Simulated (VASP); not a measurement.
A run of VASP 6.6.1 is set up as follows.

File POSCAR:

```
AgCl
1.0
    0.0000000000      2.7731725637      2.7731725637
    2.7731725637      0.0000000000      2.7731725637
    2.7731725637      2.7731725637      0.0000000000
Ag Cl
1 1
Direct
    0.0000000000      0.0000000000      0.0000000000
    0.5000000000      0.5000000000      0.5000000000
```

File INCAR.step1:

```
SYSTEM = AgCl
  PREC = Accurate
  ENCUT = 550
  ISMEAR = 0
  SIGMA = 0.01
  LREAL = .False.
  LASPH = .True.
  NELM = 120
  NBANDS = 16
  GGA = PE
  ALGO = Normal
  EDIFF = 1E-5
  LWAVE = .True.
  LCHARG = .False.
  GGA_COMPAT = .False.
```

INCAR.step2

```
SYSTEM = AgCl
  PREC = Accurate
  ENCUT = 550
  EDIFF = 1E-6
  ISMEAR = 0
  SIGMA = 0.01
  LREAL = .False.
  LASPH = .True.
  NELM = 120
  ALGO = Normal
  ISIF = 2
  LWAVE = .False.
  LCHARG = .False.
  METAGGA = R2SCAN
  LMIXTAU = .True.
  NBANDS = 16
  ISTART = 1
  GGA_COMPAT = .False.
```

KPOINTS

```
Automatic mesh
0
Gamma
  4 4 4
  0 0 0
```

Potentials or basis: VASP PAW PBE potentials, release 64 (Ag, Cl).

Command:

```sh
$ cat potpaw_PBE.64/Ag/POTCAR potpaw_PBE.64/Cl/POTCAR > POTCAR
$ cp INCAR.step1 INCAR
$ mpirun -np 1 vasp_std > vasp.out
$ cp INCAR.step2 INCAR
$ mpirun -np 1 vasp_std > vasp.out
```

Problem. Predict the band gap on the k mesh.

Solution. 1.42 eV, indirect (least direct gap 3.80 eV).

Problem. Predict the pressure.

Solution. 0.0 GPa.

Caveat: the k points lie up to 0.49 Å⁻¹ apart; the PAW data sets were made with another functional, which shifts forces and pressure a little. A k mesh can miss the band edges.

The r2SCAN single point behind this (2 atoms in its input) needed 20 s of wall time on one MPI rank of Intel Xeon 6975P-C (Granite Rapids). The host was shared with other jobs, which can slow a run.
